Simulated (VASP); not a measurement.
Input of a VASP 6.6.1 run:

INCAR

```
SYSTEM = Zr
  ALGO = Fast
  DIPOL = 0.5 0.5 0.500
  EDIFF = 1E-6
  EDIFFG = -0.03
  ENCUT = 520
  GGA = PE
  IBRION = 2
  IDIPOL = 3
  ISIF = 2
  ISMEAR = 0
  LASPH = .True.
  LCHARG = .False.
  LDIPOL = .True.
  LREAL = .False.
  LWAVE = .False.
  NELM = 80
  NSW = 70
  PREC = Accurate
  SIGMA = 0.1
```

File KPOINTS:

```
k-points
0
Gamma
  9 6 1
  0 0 0
```

POSCAR

```
Zr
1.0
    3.2327898595      0.0000000000      0.0000000000
    0.0000000000      5.1691196956      0.0000000000
    0.0000000000      0.0000000000     17.7329041912
Zr
4
Selective dynamics
Direct
    0.0000000000      0.7500000000      0.3947463949  F F F
    0.5000000000      0.2500000000      0.4473731974  F F F
    0.5000000000      0.7500000000      0.5526268026  T T T
    0.0000000000      0.2500000000      0.6052536051  T T T
```

Potentials or basis: VASP PAW PBE potentials, release 64 (Zr_sv).

Command:

```bash
$ cat potpaw_PBE.64/Zr_sv/POTCAR > POTCAR
$ mpirun -np 1 vasp_std > vasp.out
```

Question: Predict the energy gained by relaxing.

Answer: 27.9 meV/atom.

Question: Estimate the band gap on the k mesh.

Answer: Zero (bands 24 and 25 overlap by 0.48 eV).

Step by step:
```csv
step,energy change (eV),largest force on free atoms (eV/Å),pressure (GPa)
1,0.0000,0.5827,-2.32
2,-0.0177,0.5220,-2.20
3,-0.0581,0.3122,-1.84
4,-0.0811,0.3796,-1.05
5,-0.0840,0.3613,-1.29
6,-0.0981,0.2629,-1.09
7,-0.1095,0.1199,-0.57
8,-0.1101,0.1092,-0.68
9,-0.1101,0.1102,-0.67
10,-0.1114,0.0210,-0.75
```

Run time: the PBE relaxation behind this (4 atoms in its input) needed 52 min of wall time on one MPI rank of virtual AMD Turin. The host was shared with other jobs, which can slow a run.
